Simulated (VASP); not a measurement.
# CoO (P3m1) in VASP: notebook

The runs below take CoO through single point, with PBEsol.

All numbers are computed with VASP 6.6.1; they aren't measurements. Logs are shortened: lines on timing, memory, paths and dates and some standing lists are left out, and cuts for length are marked.

## 1. The cell of the first run

The typed cell holds 4 atoms: a = 3.198 Å, b = 3.198 Å, c = 5.229 Å, α = 90.00°, β = 90.00°, γ = 120.00°.

## 2. Single point, PBEsol, collinear spin, ferrimagnetic start

Input file INCAR:

```
SYSTEM = CoO
  PREC = Accurate
  ENCUT = 520
  EDIFF = 1E-6
  ISMEAR = -1
  SIGMA = 0.05
  LREAL = .FALSE.
  LASPH = .TRUE.
  NELM = 150
  ALGO = Fast
  ISIF = 2
  LWAVE = .FALSE.
  LCHARG = .FALSE.
  ISPIN = 2
  MAGMOM = 2 -1 0 0
  LORBIT = 11
  LMAXMIX = 4
  GGA = PS
  NBANDS = 27
```

Input file KPOINTS:

```
regular mesh
0
G
  10 10 5
  0 0 0
```

Input file POSCAR:

```
CoO
1.0
    3.1976457435      0.0000000000      0.0000000000
   -1.5988228718      2.7692424462      0.0000000000
    0.0000000000      0.0000000000      5.2287097100
Co O
2 2
Direct
    0.3333333333      0.6666666667      0.5033624100
    0.0000000000      0.0000000000      0.0034741400
    0.3333333333      0.6666666667      0.8715556000
    0.0000000000      0.0000000000      0.3716088500
```

Potentials or basis: VASP PAW PBE potentials, release 64 (Co, O).

Command:

```
$ cat potpaw_PBE.64/Co/POTCAR potpaw_PBE.64/O/POTCAR > POTCAR
$ mpirun -np 1 vasp_std > vasp.out
```

OUTCAR:

```text
SYSTEM = CoO
   PREC = Accurate
   ENCUT = 520
   EDIFF = 1E-6
   ISMEAR = -1
   LREAL = .FALSE.
   LASPH = .TRUE.
   NELM = 150
   ISIF = 2
   ISPIN = 2
   LORBIT = 11
   GGA = PS

 ion  position               nearest neighbor table
   1  0.333  0.667  0.503-   3 1.93   4 1.97   4 1.97   4 1.97
   2  0.000  0.000  0.003-   4 1.92   3 1.97   3 1.97   3 1.97
   3  0.333  0.667  0.872-   1 1.93   2 1.97   2 1.97   2 1.97
   4  0.000  0.000  0.372-   2 1.92   1 1.97   1 1.97   1 1.97

  LATTYP: Found a hexagonal cell.
 ALAT       =     3.1976457435
 C/A-ratio  =     1.6351747909

  Lattice vectors:

 A1 = (   3.1976457435,   0.0000000000,   0.0000000000)
 A2 = (  -1.5988228718,   2.7692424462,   0.0000000000)
 A3 = (   0.0000000000,   0.0000000000,   5.2287097100)

Analysis of symmetry for initial positions (statically):
=====================================================================
 Subroutine PRICEL returns:
 Original cell was already a primitive cell.

 Routine SETGRP: Setting up the symmetry group for a
 hexagonal supercell.

 Subroutine GETGRP returns: Found  6 space group operations
 (whereof  6 operations were pure point group operations)
 out of a pool of 24 trial point group operations.

The static configuration has the point symmetry C_3v.

Analysis of symmetry for dynamics (positions and initial velocities):
=====================================================================
 Subroutine PRICEL returns:
 Original cell was already a primitive cell.

 Routine SETGRP: Setting up the symmetry group for a
 hexagonal supercell.

 Subroutine GETGRP returns: Found  6 space group operations
 (whereof  6 operations were pure point group operations)
 out of a pool of 24 trial point group operations.

The dynamic configuration has the point symmetry C_3v.

Analysis of structural, dynamic, and magnetic symmetry:
=====================================================================
 Subroutine PRICEL returns:
 Original cell was already a primitive cell.

 Routine SETGRP: Setting up the symmetry group for a
 hexagonal supercell.

 Subroutine GETGRP returns: Found  6 space group operations
 (whereof  6 operations were pure point group operations)
 out of a pool of 24 trial point group operations.

The overall configuration has the point symmetry C_3v.

 Subroutine INISYM returns: Found  6 space group operations
[... 121 lines left out ...]
     AMIX_MAG =   1.60;   BMIX_MAG =  1.00
  volume/ion in A,a.u.               =      11.58        78.11
  Fermi-wavevector in a.u.,A,eV,Ry     =   1.416620  2.677023 27.304329  2.006812
  Thomas-Fermi vector in A             =   2.537935
   LORBIT       =     11    0 simple, 1 ext, 2 COOP (PROOUT), +10 PAW based schemes
   GGA     = PS    functional components
   LHFCALC =     F    Hartree Fock is set to
   AEXX    =    0.0000 exact exchange contribution
   IVDW    =     0    specifies the selected vdW correction
   LEPSILON=     F    determine dielectric tensor
   LRPA    =     F    only Hartree local field effects (RPA)
 spin polarized calculation
 RMM-DIIS sequential band-by-band and
  energy-cutoff  :      520.00
  volume of cell :       46.30
 maximum number of plane-waves:      1269
   NGX = 11   NGY = 11   NGZ = 19

 number of electron      30.0000008 magnetization       0.1880490

 number of electron      30.0000008 magnetization      -0.0017429

 Free energy of the ion-electron system (eV)
  ---------------------------------------------------
  ext. energy  EPLUGINS =         0.00000000
  ---------------------------------------------------
  free energy    TOTEN  =       -28.40608685 eV

  energy without entropy =      -28.37310477  energy(sigma->0) =      -28.38959581

 E-fermi :   5.9391     XC(G=0): -11.3950

 val. band max:        5.9317621464   @ k =   0.0000   0.0000   0.0000
 cond. band min:       5.9405537331   @ k =   0.3000   0.3000   0.0000
 fundamental gap:      0.0087915868
 Fermi energy:         5.9391010488

 spin component 1

 k-point     1 :       0.0000    0.0000    0.0000
  band No.  band energies     occupation
      1     -13.9563      1.00000
      2     -13.2449      1.00000
      3      -1.0849      1.00000
      4       0.0251      1.00000
      5       0.0251      1.00000
      6       0.0666      1.00000
[... 709 lines left out ...]
     26      20.0422      0.00000
     27      21.4589      0.00000

 [... further k-points ...]

 spin component 2

 k-point     1 :       0.0000    0.0000    0.0000
  band No.  band energies     occupation
      1     -13.9550      1.00000
      2     -13.2467      1.00000
      3      -1.0847      1.00000
      4       0.0286      1.00000
      5       0.0286      1.00000
      6       0.0655      1.00000
[... 709 lines left out ...]
     26      20.0443      0.00000
     27      21.4585      0.00000

 [... further k-points ...]
[... 5 lines left out ...]
  --------------------------------------------------------------------------------------
  -------------------------------------------------------------------------------------
  Total       -3.0843726     -3.0843726     -2.5361537      0.0000000      0.0000000      0.0000000
  in kB     -106.7312407   -106.7312407    -87.7607420      0.0000000      0.0000000      0.0000000
  external PRESSURE =    -100.4077411 kB  Pullay stress =       0.0000000 kB

 VOLUME and BASIS-vectors are now :
 -----------------------------------------------------------------------------
  energy-cutoff  :      520.00
  volume of cell :       46.30
      direct lattice vectors                 reciprocal lattice vectors
     3.197645743  0.000000000  0.000000000     0.312730077  0.180554794  0.000000000
    -1.598822872  2.769242446  0.000000000     0.000000000  0.361109588  0.000000000
     0.000000000  0.000000000  5.228709710     0.000000000  0.000000000  0.191251773

 POSITION                                       TOTAL-FORCE (eV/Angst)
 -----------------------------------------------------------------------------------
     -0.00000      1.84616      2.63194         0.000000     -0.000000      0.096785
      0.00000      0.00000      0.01817         0.000000      0.000000      0.091392
     -0.00000      1.84616      4.55711        -0.000000      0.000000     -0.093525
      0.00000      0.00000      1.94303        -0.000000     -0.000000     -0.094652
 -----------------------------------------------------------------------------------
    total drift:                               -0.000000     -0.000001     -0.000558

  FREE ENERGIE OF THE ION-ELECTRON SYSTEM (eV)
  ---------------------------------------------------
  free  energy   TOTEN  =       -28.4060868532 eV

  energy  without entropy=      -28.3731047731  energy(sigma->0) =      -28.38959581

 total charge

# of ion       s       p       d       tot
------------------------------------------
    1        0.345   0.434   7.218   7.996
    2        0.345   0.433   7.217   7.995
    3        1.548   3.406   0.000   4.955
    4        1.548   3.407   0.000   4.955
--------------------------------------------------
tot          3.786   7.680  14.435  25.901

 magnetization (x)

# of ion       s       p       d       tot
------------------------------------------
    1        0.008   0.039   2.185   2.232
    2       -0.008  -0.039  -2.186  -2.233
    3       -0.011  -0.145   0.000  -0.156
    4        0.011   0.145   0.000   0.156
--------------------------------------------------
tot         -0.000  -0.000  -0.001  -0.002
```

Wall time 6.8 min (1 thread of Oxide Virtual Turin-like, shared host); peak memory 0.21 GiB.

Results:

| Quantity | Value |
| --- | --- |
| Free energy | -28.4061 eV |
| Pressure | -10.0 GPa |
| Largest force | 0.097 eV/Å |
| Band gap on the k mesh | zero (filled and empty bands overlap) |
| Net moment | 0.00 μB per cell |
| Site moments | Co +2.23, -2.23; O -0.16, +0.16 μB |
| Valence electrons inside the program's atomic spheres | Co 8.00; O 4.96 |

Forces on the atoms (eV/Å):
```
Co   0.000  0.000  0.097
Co   0.000  0.000  0.091
O    0.000  0.000 -0.094
O    0.000  0.000 -0.095
```

Stress tensor (GPa, compression positive):
```
-10.67   0.00   0.00
  0.00 -10.67   0.00
  0.00   0.00  -8.78
```

Caveat: the cell stands under tension; the PAW data sets were made with another functional, which shifts forces and pressure a little; semilocal functionals often make such compounds metallic where correlation or magnetic order opens a gap, which also shifts bond lengths. With open d or f shells a metallic result of PBEsol can be an artefact of self-interaction; +U or a hybrid may open a gap.

## 3. Single point, PBEsol, collinear spin, ferromagnetic start

Input file INCAR:

```
ALGO = Normal ; EDIFF = 1E-6
ENCUT = 520 ; GGA = PS
ISIF = 2 ; ISMEAR = -1
ISPIN = 2 ; LASPH = True
LCHARG = True ; LELF = True
LMAXMIX = 4 ; LORBIT = 11
LREAL = False ; LVHAR = True
LWAVE = False ; MAGMOM = 1.71 1.24 0 0
NBANDS = 27 ; NELM = 150
PREC = Accurate ; SIGMA = 0.05
```

Input file KPOINTS:

```
k-points
0
Gamma
  10 10 5
```

POSCAR is that of step 2.

Potentials or basis: VASP PAW PBE potentials, release 64 (Co, O).

Command:

```
$ cat potpaw_PBE.64/Co/POTCAR potpaw_PBE.64/O/POTCAR > POTCAR
$ mpirun -np 1 vasp_std > vasp.out
```

Wall time 6.8 min (1 thread of Oxide Virtual Turin-like, shared host); peak memory 0.21 GiB.

It converged, with:

```yaml
Free_energy: -28.2819 eV
Pressure: -7.5 GPa
Largest_force: 0.264 eV/Å
Net_moment: 5.79 μB per cell
Site_moments: Co +2.47; O +0.32 μB
Valence_electrons_inside_the_program's_atomic_spheres: Co 7.98; O 4.96
```

Forces in eV/Å, atoms in the order of the input:
```
Co   0.000  0.000 -0.259
Co   0.000  0.000 -0.264
O    0.000  0.000  0.262
O    0.000  0.000  0.261
```

Stress tensor (GPa, compression positive):
```
-8.69  0.00  0.00
 0.00 -8.69  0.00
 0.00  0.00 -5.18
```

Levels at points of the mesh, in eV from the Fermi level:
Spin up:
| k point | band 14 | band 15 | band 16 | band 17 | band 18 | band 19 | band 20 | band 21 | band 22 | band 23 |
| --- | --- | --- | --- | --- | --- | --- | --- | --- | --- | --- |
| (0.00, 0.00, 0.00) | -0.66 | -0.66 | -0.05 | 0.21 | 0.23 | 0.23 | 5.32 | 6.96 | 13.46 | 13.46 |
| (0.50, 0.00, 0.00) | -2.06 | -1.92 | -1.72 | -0.64 | -0.53 | 5.55 | 5.91 | 7.06 | 9.16 | 10.54 |
Spin down:
```
           k point  band 9  band 10  band 11  band 12  band 13  band 14  band 15  band 16
(0.00, 0.00, 0.00)   -0.75    -0.75    -0.15    -0.15     0.12     0.59     1.53     1.53
(0.50, 0.00, 0.00)   -0.81    -0.68    -0.22    -0.07     0.08     0.15     0.69     0.70
```

Caveat: the cell stands under tension; the PAW data sets were made with another functional, which shifts forces and pressure a little; semilocal functionals often make such compounds metallic where correlation or magnetic order opens a gap, which also shifts bond lengths. With open d or f shells a metallic result of PBEsol can be an artefact of self-interaction; +U or a hybrid may open a gap.

## 4. Single point, PBEsol, collinear spin, ferromagnetic start

Input file INCAR:

```
SYSTEM = CoO
PREC = Accurate
ENCUT = 520
EDIFF = 1E-7
ISMEAR = -1
SIGMA = 0.05
LREAL = .FALSE.
LASPH = .TRUE.
NELM = 150
ALGO = Fast
ISIF = 2
LWAVE = .FALSE.
LCHARG = .FALSE.
ISPIN = 2
MAGMOM = 3.5 3.5 0 0
LORBIT = 11
LMAXMIX = 4
GGA = PS
NBANDS = 27
```

Input file KPOINTS:

```
Automatic mesh
0
G
  10 10 5
  0 0 0
```

POSCAR is that of step 3.

Command:

```
$ cat potpaw_PBE.64/Co/POTCAR potpaw_PBE.64/O/POTCAR > POTCAR
$ mpirun -np 1 vasp_std > vasp.out
```

Run time: 4.9 min. Hardware: 1 thread of Oxide Virtual Turin-like, shared host; peak memory 0.21 GiB.

It converged, with:

```yaml
Free_energy: -28.2819 eV
Pressure: -7.5 GPa
Largest_force: 0.264 eV/Å
Net_moment: 5.79 μB per cell
Site_moments: Co +2.47; O +0.32 μB
Valence_electrons_inside_the_program's_atomic_spheres: Co 7.98; O 4.96
```

Forces in eV/Å, atoms in the order of the input:
```
Co   0.000  0.000 -0.258
Co   0.000  0.000 -0.264
O    0.000  0.000  0.261
O    0.000  0.000  0.261
```

Stress tensor (GPa, compression positive):
```
-8.68  0.00  0.00
 0.00 -8.68  0.00
 0.00  0.00 -5.16
```

Levels at points of the mesh, in eV from the Fermi level:
Spin up:
| k point | band 16 | band 17 | band 18 | band 19 | band 20 | band 21 |
| --- | --- | --- | --- | --- | --- | --- |
| (0.00, 0.00, 0.00) | -0.05 | 0.21 | 0.23 | 0.23 | 5.32 | 6.96 |
| (0.50, 0.00, 0.00) | -1.72 | -0.64 | -0.53 | 5.55 | 5.91 | 7.06 |
Spin down:
| k point | band 8 | band 9 | band 10 | band 11 | band 12 | band 13 | band 14 | band 15 | band 16 | band 17 |
| --- | --- | --- | --- | --- | --- | --- | --- | --- | --- | --- |
| (0.00, 0.00, 0.00) | -4.61 | -0.75 | -0.75 | -0.15 | -0.15 | 0.12 | 0.59 | 1.53 | 1.53 | 2.43 |
| (0.50, 0.00, 0.00) | -4.40 | -0.81 | -0.68 | -0.22 | -0.07 | 0.08 | 0.15 | 0.69 | 0.70 | 1.52 |

Caveat: the cell stands under tension; the PAW data sets were made with another functional, which shifts forces and pressure a little; semilocal functionals often make such compounds metallic where correlation or magnetic order opens a gap, which also shifts bond lengths. With open d or f shells a metallic result of PBEsol can be an artefact of self-interaction; +U or a hybrid may open a gap.
